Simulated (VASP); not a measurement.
# YSe (Immm) in VASP: a series of runs, part 2 of 2

VASP 6.6.1. Earlier steps stand in the parts before.

**4. Single point, LDA (strain -0.0300 x Voigt [0, 0, 0, 1, 0, 0])**

The input, INCAR:

```
SYSTEM = YSe
PREC = Accurate ; ENCUT = 520
EDIFF = 1E-7 ; ISMEAR = 0
SIGMA = 0.15 ; LREAL = .FALSE.
LASPH = .TRUE. ; NELM = 100
ALGO = Fast ; ISIF = 2
LWAVE = .FALSE. ; LCHARG = .FALSE.
NBANDS = 16
```

The input, KPOINTS:

```
regular mesh
0
G
  14 14 14
  0 0 0
```

The input, POSCAR:

```
YSe
1.0
    0.0000000000      2.8318750000      2.8318750000
    2.8750000000     -0.0431250000      2.8750000000
    2.8750000000      2.8750000000     -0.0431250000
Y Se
1 1
Direct
    0.0000000000      0.0000000000      0.0000000000
    0.5000000000      0.5000000000      0.5000000000
```

Potentials or basis: VASP PAW LDA potentials, release 64 (Y_sv, Se).

On the command line:

```sh
cat potpaw_LDA.64/Y_sv/POTCAR potpaw_LDA.64/Se/POTCAR > POTCAR
mpirun -np 1 vasp_std > vasp.out
```

OUTCAR:

```text
SYSTEM = YSe
   PREC = Accurate
   ENCUT = 520
   EDIFF = 1E-7
   ISMEAR = 0
   LREAL = .FALSE.
   LASPH = .TRUE.
   NELM = 100
   ISIF = 2

 ion  position               nearest neighbor table
   1  0.000  0.000  0.000-   2 2.88   2 2.88   2 2.88   2 2.88   2 2.88   2 2.88
   2  0.500  0.500  0.500-   1 2.88   1 2.88   1 2.88   1 2.88   1 2.88   1 2.88

  LATTYP: Found a body centered orthorhombic cell.
 ALAT       =     4.0048760319
 B/A-ratio  =     1.0304568528
 C/A-ratio  =     1.4357498095

  Lattice vectors:

 A1 = (  -2.8750000000,   0.0431250000,  -2.8750000000)
 A2 = (  -2.8750000000,  -0.0431250000,   2.8750000000)
 A3 = (   2.8750000000,   2.8750000000,  -0.0431250000)

Analysis of symmetry for initial positions (statically):
=====================================================================
 Subroutine PRICEL returns:
 Original cell was already a primitive cell.

 Routine SETGRP: Setting up the symmetry group for a
 body centered orthorhombic supercell.

 Subroutine GETGRP returns: Found  8 space group operations
 (whereof  8 operations were pure point group operations)
 out of a pool of  8 trial point group operations.

The static configuration has the point symmetry D_2h.

Analysis of symmetry for dynamics (positions and initial velocities):
=====================================================================
 Subroutine PRICEL returns:
 Original cell was already a primitive cell.

 Routine SETGRP: Setting up the symmetry group for a
 body centered orthorhombic supercell.

 Subroutine GETGRP returns: Found  8 space group operations
 (whereof  8 operations were pure point group operations)
 out of a pool of  8 trial point group operations.

The dynamic configuration has the point symmetry D_2h.

 Subroutine INISYM returns: Found  8 space group operations
 (whereof  8 operations are pure point group operations),
 and found     1 'primitive' translations

----------------------------------------------------------------------------------------

                                     Primitive cell

  volume of cell :      47.5167

  direct lattice vectors                    reciprocal lattice vectors
     0.000000000  2.831875000  2.831875000    -0.173913043  0.176561465  0.176561465
     2.875000000 -0.043125000  2.875000000     0.173913043 -0.171342900  0.171342900
     2.875000000  2.875000000 -0.043125000     0.173913043  0.171342900 -0.171342900

  length of vectors
     4.004876032  4.066092690  4.066092690     0.304292045  0.298265864  0.298265864

  position of ions in fractional coordinates (direct lattice)
     0.000000000  0.000000000  0.000000000
     0.500000000  0.500000000  0.500000000

  ion indices of the primitive-cell ions
   primitive index   ion index
                 1           1
                 2           2

----------------------------------------------------------------------------------------

 KPOINTS: regular mesh

Automatic generation of k-mesh.
 Grid dimensions read from file:
 generate k-points for:   14   14   14

 Generating k-lattice:

  Cartesian coordinates                     Fractional coordinates (reciprocal lattice)
    -0.012422360  0.012611533  0.012611533     0.071428571 -0.000000000 -0.000000000
     0.012422360 -0.012238779  0.012238779     0.000000000  0.071428571  0.000000000
     0.012422360  0.012238779 -0.012238779     0.000000000  0.000000000  0.071428571

  Length of vectors
     0.021735146  0.021304705  0.021304705

  Shift w.r.t. Gamma in fractional coordinates (k-lattice)
     0.000000000  0.000000000  0.000000000

 Subroutine IBZKPT returns following result:
 ===========================================

 Found    428 irreducible k-points:

 Following reciprocal coordinates:
            Coordinates               Weight
  0.000000  0.000000  0.000000      1.000000
  0.071429 -0.000000 -0.000000      4.000000
  0.142857  0.000000 -0.000000      4.000000
  0.214286  0.000000 -0.000000      4.000000
  0.285714 -0.000000 -0.000000      4.000000
  0.357143 -0.000000 -0.000000      4.000000
[... 16 lines left out ...]
  0.000000  0.142857  0.000000      4.000000
  0.071429  0.142857  0.000000      8.000000
 [... further k-points ...]
   k-points           NKPTS =    428   k-points in BZ     NKDIM =    428   number of bands    NBANDS=     16
   number of dos      NEDOS =    301   number of ions     NIONS =      2
   total plane-waves  NPLWV =  27000
   dimension x,y,z NGX =    30 NGY =   30 NGZ =   30
   dimension x,y,z NGXF=    60 NGYF=   60 NGZF=   60
   ions per type =               1   1
   NGX,Y,Z   is equivalent  to a cutoff of  12.45, 12.27, 12.27 a.u.
   NGXF,Y,Z  is equivalent  to a cutoff of  24.91, 24.53, 24.53 a.u.
 SYSTEM =  YSe
   PREC   = accura    normal or accurate (medium, high low for compatibility)
   ISTART =      0    job   : 0-new  1-cont  2-samecut
   ICHARG =      2    charge: 1-file 2-atom 10-const
   ISPIN  =      1    spin polarized calculation?
   LNONCOLLINEAR =      F non collinear calculations
   LSORBIT =      F    spin-orbit coupling
   LASPH  =      T    aspherical Exc in radial PAW
   ENCUT  =  520.0 eV  38.22 Ry    6.18 a.u.   7.45  7.56  7.56*2*pi/ulx,y,z
   NELM   =    100;   NELMIN=  2; NELMDL= -5     # of ELM steps
   EDIFF  = 0.1E-06   stopping-criterion for ELM
   LREAL  =      F    real-space projection
   EDIFFG = 0.1E-05   stopping-criterion for IOM
   NSW    =      0    number of steps for IOM
   IBRION =     -1    ionic relax: 0-MD 1-quasi-New 2-CG
   NFREE  =      0    steps in history (QN), initial steepest desc. (CG)
   ISIF   =      2    stress and relaxation
   ISYM   =      2    0-nonsym 1-usesym 2-fastsym
   POTIM  = 0.5000    time-step for ionic-motion
   TEBEG  =    0.0;   TEEND  =   0.0 temperature during run
   PSTRESS=    0.0 pullay stress
   NELECT =      17.0000    total number of electrons
   NUPDOWN=      -1.0000    fix difference up-down
   EMIN   =  10.00;   EMAX   =-10.00  energy-range for DOS
   EFERMI =   0.00;   METHOD = LEGACY
   ISMEAR =     0;   SIGMA  =   0.15  broadening in eV -4-tet -1-fermi 0-gaus
   EFERMI_NEDOS =   21; number of points for ismear=-14 and -15
   IALGO  =     68    algorithm
   IMIX   =      4    mixing-type and parameters
     AMIX     =   0.40;   BMIX     =  1.00
     AMIX_MAG =   1.60;   BMIX_MAG =  1.00
  volume/ion in A,a.u.               =      23.76       160.33
  Fermi-wavevector in a.u.,A,eV,Ry     =   1.162187  2.196214 18.377086  1.350678
  Thomas-Fermi vector in A             =   2.298750
   LORBIT       =      0    0 simple, 1 ext, 2 COOP (PROOUT), +10 PAW based schemes
   GGA     = CA    functional components
   LHFCALC =     F    Hartree Fock is set to
   AEXX    =    0.0000 exact exchange contribution
   IVDW    =     0    specifies the selected vdW correction
   LEPSILON=     F    determine dielectric tensor
   LRPA    =     F    only Hartree local field effects (RPA)
 non-spin polarized calculation
 RMM-DIIS sequential band-by-band and
 Gauss-broadening in eV      SIGMA  =   0.15
  energy-cutoff  :      520.00
  volume of cell :       47.52
 maximum number of plane-waves:      1299
 NGX is ok and might be reduce to    30

 number of electron      16.9999998 magnetization

 Free energy of the ion-electron system (eV)
  ---------------------------------------------------
  ext. energy  EPLUGINS =         0.00000000
  ---------------------------------------------------
  free energy    TOTEN  =       -14.90261156 eV

  energy without entropy =      -14.89009492  energy(sigma->0) =      -14.89635324

 E-fermi :   5.8611     XC(G=0): -10.4154

 val. band max:        5.8606803545   @ k =   0.1429   0.0714   0.0714
 cond. band min:       5.8645015346   @ k =  -0.0714   0.2857   0.0714
 fundamental gap:      0.0038211801
 Fermi energy:         5.8611332435

 k-point     1 :       0.0000    0.0000    0.0000
  band No.  band energies     occupation
      1     -37.5489      2.00000
      2     -17.6458      2.00000
      3     -17.6375      2.00000
      4     -17.6276      2.00000
      5      -9.2391      2.00000
      6       2.8253      2.00000
[... 8 lines left out ...]
     15      12.0928      0.00000
     16      17.8313      0.00000
[... 419 lines left out ...]
 k-point    24 :       0.0714    0.1429    0.0000
  band No.  band energies     occupation
      1     -37.5462      2.00000
      2     -17.6857      2.00000
      3     -17.6462      2.00000
      4     -17.6352      2.00000
      5      -9.0800      2.00000
      6       1.7111      2.00000
[... 8 lines left out ...]
     15      12.7656      0.00000
     16      15.8190      0.00000

 [... further k-points ...]

------------------------ aborting loop because EDIFF is reached ----------------------------------------

  FORCE on cell =-STRESS in cart. coord.  units (eV):
  Direction    XX          YY          ZZ          XY          YZ          ZX
  --------------------------------------------------------------------------------------
  -------------------------------------------------------------------------------------
  Total       -1.3387053     -1.3335237     -1.3335237      0.0000000      0.1276285      0.0000000
  in kB      -45.1387733    -44.9640572    -44.9640572      0.0000000      4.3034077      0.0000000
  external PRESSURE =     -45.0222959 kB  Pullay stress =       0.0000000 kB

 VOLUME and BASIS-vectors are now :
 -----------------------------------------------------------------------------
  energy-cutoff  :      520.00
  volume of cell :       47.52
      direct lattice vectors                 reciprocal lattice vectors
     0.000000000  2.831875000  2.831875000    -0.173913043  0.176561465  0.176561465
     2.875000000 -0.043125000  2.875000000     0.173913043 -0.171342900  0.171342900
     2.875000000  2.875000000 -0.043125000     0.173913043  0.171342900 -0.171342900

 POSITION                                       TOTAL-FORCE (eV/Angst)
 -----------------------------------------------------------------------------------
      0.00000      0.00000      0.00000         0.000000      0.000000      0.000000
      2.87500      2.83188      2.83188         0.000000     -0.000000     -0.000000
 -----------------------------------------------------------------------------------
    total drift:                               -0.000000      0.000000      0.000000

  FREE ENERGIE OF THE ION-ELECTRON SYSTEM (eV)
  ---------------------------------------------------
  free  energy   TOTEN  =       -14.9026115646 eV

  energy  without entropy=      -14.8900949202  energy(sigma->0) =      -14.89635324
```

OSZICAR:

```text
N       E                     dE             d eps       ncg     rms          rms(c)
DAV:   1     0.588212088519E+02    0.58821E+02   -0.78791E+03 13704   0.967E+02
DAV:   2    -0.123026084227E+02   -0.71124E+02   -0.67350E+02 18808   0.202E+02
DAV:   3    -0.154845825917E+02   -0.31820E+01   -0.31637E+01 17904   0.335E+01
DAV:   4    -0.155693456639E+02   -0.84763E-01   -0.84729E-01 18056   0.528E+00
DAV:   5    -0.155711589086E+02   -0.18132E-02   -0.18132E-02 17656   0.634E-01    0.238E+01
RMM:   6    -0.149747984894E+02    0.59636E+00   -0.61079E-01 15094   0.342E+00    0.162E+01
RMM:   7    -0.149300322396E+02    0.44766E-01   -0.58969E-01 18161   0.349E+00    0.468E+00
RMM:   8    -0.149046868305E+02    0.25345E-01   -0.13743E-01 16696   0.182E+00    0.714E-01
RMM:   9    -0.149024320038E+02    0.22548E-02   -0.20946E-02 20049   0.632E-01    0.357E-01
RMM:  10    -0.149027351802E+02   -0.30318E-03   -0.55002E-03 21308   0.297E-01    0.278E-01
RMM:  11    -0.149028362878E+02   -0.10111E-03   -0.25989E-03 17761   0.318E-01    0.404E-01
RMM:  12    -0.149025854808E+02    0.25081E-03   -0.75408E-04 18577   0.136E-01    0.542E-02
RMM:  13    -0.149026026962E+02   -0.17215E-04   -0.15832E-04 21448   0.647E-02    0.760E-03
RMM:  14    -0.149026089883E+02   -0.62921E-05   -0.43439E-05 22442   0.303E-02    0.738E-03
RMM:  15    -0.149026108609E+02   -0.18726E-05   -0.14032E-05 22031   0.148E-02    0.464E-03
RMM:  16    -0.149026113753E+02   -0.51439E-06   -0.38763E-06 19687   0.845E-03    0.563E-03
RMM:  17    -0.149026115344E+02   -0.15910E-06   -0.13410E-06 19340   0.605E-03    0.296E-03
RMM:  18    -0.149026115646E+02   -0.30245E-07   -0.54538E-07 16432   0.312E-03
   1 F= -.14902612E+02 E0= -.14896353E+02  d E =-.125166E-01
```

stdout:

```text
POSCAR found type information on POSCAR Y Se
 POSCAR found :  2 types and       2 ions
 scaLAPACK will be used
 LDA part: xc-table for (Slater(with rela. corr.)+CA(PZ))
 , standard interpolation
 POSCAR, INCAR and KPOINTS ok, starting setup
 FFT: planning ... GRIDC
[... 22 lines left out ...]
WARNING in EDDRMM: call to ZHEGV failed, returncode =   6  3     14
WARNING in EDDRMM: call to ZHEGV failed, returncode =   8  4      9
WARNING in EDDRMM: call to ZHEGV failed, returncode =   8  4     12
 num prob WARNING in EDDRMM: call to ZHEGV failed, returncode =   6  3     12
 num prob  num prob WARNING in EDDRMM: call to ZHEGV failed, returncode =   8  4      5
 num prob  num prob WARNING in EDDRMM: call to ZHEGV failed, returncode =   8  4      6
WARNING in EDDRMM: call to ZHEGV failed, returncode =   6  3      8
WARNING in EDDRMM: call to ZHEGV failed, returncode =   8  4     13
 num prob WARNING in EDDRMM: call to ZHEGV failed, returncode =   8  4     15
```

Wall time 4.2 min (1 thread of Oxide Virtual Turin-like, shared host); peak memory 0.44 GiB.

Results:

- Free energy: -14.9026 eV
- Pressure: -4.5 GPa
- Band gap on the k mesh: zero (an odd number of electrons rules out a gap without spin polarisation)

Caveat: the cell differs from its parent crystal (strain -0.0300 x Voigt [0, 0, 0, 1, 0, 0]); the cell stands under tension; an odd number of electrons without spin polarisation forces a metal; a magnetic or distorted state may lie lower.

**5. Overview**

| cell | further INCAR settings | gap on the mesh (eV) | pressure (GPa) |
| --- | --- | --- | --- |
| a = 3.944, b = 4.067, c = 4.067 Å, angles 62.0, 61.0, 61.0°, 2 atoms | ALGO = Fast; EDIFF = 1e-06; NBANDS = 16 | none | -4.5 |
| a = 4.157, b = 4.066, c = 4.066 Å, angles 58.5, 59.3, 59.3°, 2 atoms | ALGO = Fast; EDIFF = 1e-06; NBANDS = 16 | none | -4.5 |
| a = 4.005, b = 4.066, c = 4.066 Å, angles 61.0, 60.5, 60.5°, 2 atoms | ALGO = Fast; EDIFF = 1e-07; NBANDS = 16 | none | -4.5 |

Alike in all rows: task single point; level LDA; potentials or basis VASP PAW LDA potentials, release 64 (Y_sv, Se); no spin polarisation; k mesh 14 × 14 × 14; cutoff (eV) 520; smearing gaussian 0.15 eV.

Caveats: the cell stands under tension; an odd number of electrons without spin polarisation forces a metal; a magnetic or distorted state may lie lower.

Total energies depend on the potentials used, so only differences within one code and one set of settings carry meaning.
